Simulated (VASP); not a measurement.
Wanted: the native input for a VASP 6.6.1 run.

* Task: single point
* Functional: r2SCAN
* Potentials or basis: VASP PAW PBE potentials, release 64 (Pb_d, Se)
* Cutoff: 550 eV
* k mesh: 6 × 6 × 6
* Occupations: gaussian, width 0.01 eV
* Spin: no spin polarisation
* Dipole correction: no
* Further INCAR settings: ALGO = Normal; EDIFF = 1e-06; NBANDS = 17

Crystal: PbSe.

```
Pb Se
1.0
     3.05174    3.05174    0.00000
    -3.05174    3.05174    0.00000
     0.00000    3.05174    3.05174
Pb Se
1 1
Direct
  0.00000 0.00000 0.00000
  0.50000 0.50000 0.00000
```

The input as run:

POSCAR

```
PbSe
1.0
    3.0517404019      3.0517404019      0.0000000000
   -3.0517404019      3.0517404019      0.0000000000
    0.0000000000      3.0517404019      3.0517404019
Pb Se
1 1
Direct
    0.0000000000      0.0000000000      0.0000000000
    0.5000000000      0.5000000000      0.0000000000
```

INCAR.step1

```
SYSTEM = PbSe
PREC = Accurate ; ENCUT = 550
ISMEAR = 0 ; SIGMA = 0.01
LREAL = .FALSE. ; LASPH = .TRUE.
NELM = 120 ; NBANDS = 17
GGA = PE ; ALGO = Normal
EDIFF = 1E-5 ; LWAVE = .TRUE.
LCHARG = .FALSE. ; GGA_COMPAT = .FALSE.
```

INCAR.step2

```
SYSTEM = PbSe
PREC = Accurate ; ENCUT = 550
EDIFF = 1E-6 ; ISMEAR = 0
SIGMA = 0.01 ; LREAL = .FALSE.
LASPH = .TRUE. ; NELM = 120
ALGO = Normal ; ISIF = 2
LWAVE = .FALSE. ; LCHARG = .FALSE.
METAGGA = R2SCAN ; LMIXTAU = .TRUE.
NBANDS = 17 ; ISTART = 1
GGA_COMPAT = .FALSE.
```

KPOINTS

```
regular mesh
0
G
  6 6 6
  0 0 0
```

Potentials or basis: VASP PAW PBE potentials, release 64 (Pb_d, Se).

Command:

```console
$ cat potpaw_PBE.64/Pb_d/POTCAR potpaw_PBE.64/Se/POTCAR > POTCAR
$ cp INCAR.step1 INCAR
$ mpirun -np 1 vasp_std > vasp.out
$ cp INCAR.step2 INCAR
$ mpirun -np 1 vasp_std > vasp.out
```

It gave:

```yaml
Pressure: 2.0 GPa
Band_gap_on_the_k_mesh: 0.55 eV
```

Caveat: the PAW data sets were made with another functional, which shifts forces and pressure a little; spin-orbit coupling is left out, which moves the levels of the heavy elements.

Wall time 81 s on 1 thread of Intel(R) Xeon(R) Processor (Emerald Rapids), on a shared host, peak memory 0.21 GiB.
